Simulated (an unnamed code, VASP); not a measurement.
## CdMoC4: VASP beside the unnamed code

Contents of POSCAR:

```
CdMoC4
1.0
    0.0000000000      5.0623310000      0.0000000000
    5.0623310000      0.0000000000      0.0000000000
    2.5311650000      2.5311650000     -5.4784800000
C Cd Mo
8 2 2
Direct
    0.2350000000      0.3450000000      0.8100000000
    0.0950000000      0.2050000000      0.3100000000
    0.9550000000      0.8450000000      0.8100000000
    0.5950000000      0.4850000000      0.3100000000
    0.5150000000      0.9050000000      0.6900000000
    0.6550000000      0.0450000000      0.1900000000
    0.7950000000      0.4050000000      0.6900000000
    0.1550000000      0.7650000000      0.1900000000
    0.5000000000      0.5000000000      0.0000000000
    0.2500000000      0.7500000000      0.5000000000
    0.0000000000      0.0000000000      0.0000000000
    0.7500000000      0.2500000000      0.5000000000
```

Contents of INCAR.step1:

```
PREC = Accurate
ENCUT = 520
ISMEAR = -1
SIGMA = 0.1
LREAL = F
LASPH = T
NELM = 100
NBANDS = 54
GGA = PE
ALGO = Normal
EDIFF = 1E-4
LWAVE = T
LCHARG = F
```

File INCAR.step2:

```
PREC = Accurate
ENCUT = 520
EDIFF = 1E-7
ISMEAR = -1
SIGMA = 0.1
LREAL = F
LASPH = T
NELM = 100
ALGO = Normal
ISIF = 2
LWAVE = F
LCHARG = F
METAGGA = R2SCAN
LMIXTAU = T
NBANDS = 54
ISTART = 1
```

File KPOINTS:

```
regular mesh
0
Gamma
  6 6 6
```

Input for the unnamed code:

```yaml
crystal:
  lattice:
    - [0.0, 5.062331, 0.0]
    - [5.062331, 0.0, 0.0]
    - [2.531165, 2.531165, -5.47848]
  atoms:
    - { symbol: C, position: [0.235, 0.345, 0.81] }
    - { symbol: C, position: [0.095, 0.205, 0.31] }
    - { symbol: C, position: [0.955, 0.845, 0.81] }
    - { symbol: C, position: [0.595, 0.485, 0.31] }
    - { symbol: C, position: [0.515, 0.905, 0.69] }
    - { symbol: C, position: [0.655, 0.045, 0.19] }
    - { symbol: C, position: [0.795, 0.405, 0.69] }
    - { symbol: C, position: [0.155, 0.765, 0.19] }
    - { symbol: Cd, position: [0.5, 0.5, 0.0] }
    - { symbol: Cd, position: [0.25, 0.75, 0.5] }
    - { symbol: Mo, position: [0.0, 0.0, 0.0] }
    - { symbol: Mo, position: [0.75, 0.25, 0.5] }
  symmetry: { tolerance: 0.0003 }
kpoints:
  mp_grid: { grid: [6, 6, 6], shift: [0, 0, 0] }
  band_path:
    path:
      - [0.0, 0.0, 0.0]
      - [0.5, 0.5, 0.5]
      - [0.5, 0.5, 0.75]
      - [0.5, 0.0, 0.5]
      - [0.0, 0.0, 0.0]
      - [0.0, 0.0, 0.5]
      - [0.39326891, 0.0, 0.69663446]
      - [0.60673109, 0.0, 0.30336554]
      - [0.0, 0.0, 0.0]
      - [0.5, 0.5, 0.5]
      - [0.60673109, 0.39326891, 0.5]
    npoints: 6
magnetization:
  spin_polarized: false
scf:
  occupations: { method: fermi_dirac }
  lower_state_search: "off"
  max_iter: 200
hamiltonian:
  pseudopotentials: { kind: paw }
  xc: r2scan
basis:
  ecutwfc: 500
  fft_grid_basis: typed
output:
  forces: true
  stress: true
  eigenvalues: true
  bader: true
  populations: true
  elf: true
  write_potential: true
  volumetric_format: npy
  dos:
    e_range: [-12, 8]
    de: 0.05
    projected: { site_lists: { C: [C], Cd: [Cd], Mo: [Mo] } }
checkpoint:
  read: saved_state
```

Alike in both runs: task single point; functional r2SCAN; k mesh 6 × 6 × 6; no spin polarisation.

```csv
,VASP,unnamed code
version,VASP 6.6.1,unnamed code
potentials or method,"VASP PAW PBE potentials, release 64 (C, Cd, Mo_sv)",PAW plane waves
plane-wave cutoff (eV),520,500
occupations,"fermi-dirac, width 0.1 eV",fermi-dirac
valence electrons in the cell,84,100
```

```tsv
	VASP	unnamed code	unnamed code less VASP
rms of the force components (eV/Å)	2.208	2.204	-0.0038
```

VASP's potentials were made for PBE, not for r2SCAN. Atom by atom the forces differ by 0.009 eV/Å (rms over components). VASP's potentials hold 84 valence electrons a cell and the unnamed code's 100, so a difference there can come from the potentials and not from the codes.
